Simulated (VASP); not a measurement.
Here is a VASP 6.6.1 calculation.

Contents of INCAR:

```
ALGO = Normal ; EDIFF = 1E-6
ENCUT = 600 ; GGA = PE
GGA_COMPAT = False ; ISIF = 2
ISMEAR = 0 ; LASPH = True
LCHARG = False ; LREAL = False
LWAVE = False ; NBANDS = 13
NELM = 120 ; PREC = Accurate
SIGMA = 0.1
```

KPOINTS

```
k-points
0
Gamma
  16 16 16
```

The input POSCAR:

```
BeB
1.0
    0.0000000000      2.4030180696      2.4030180696
    2.4030180696      0.0000000000      2.4030180696
    2.4030180696      2.4030180696      0.0000000000
Be B
2 2
Direct
    0.0000000000      0.0000000000      0.0000000000
    0.2500000000      0.2500000000      0.2500000000
    0.5000000000      0.5000000000      0.5000000000
    0.7500000000      0.7500000000      0.7500000000
```

Potentials or basis: VASP PAW PBE potentials, release 64 (Be, B).

The run is started by

```bash
$ cat potpaw_PBE.64/Be/POTCAR potpaw_PBE.64/B/POTCAR > POTCAR
$ mpirun -np 1 vasp_std > vasp.out
```

(1) Estimate the pressure.

(2) Predict the band gap on the k mesh.

## Answers

(1) 0.1 GPa.

(2) zero (bands 5 and 6 overlap by 3.68 eV).

Timing: the PBE single point behind this (4 atoms in its input) took 47 s of wall time on one MPI rank of Intel Xeon 8481C. The host was shared, so the time is rough.
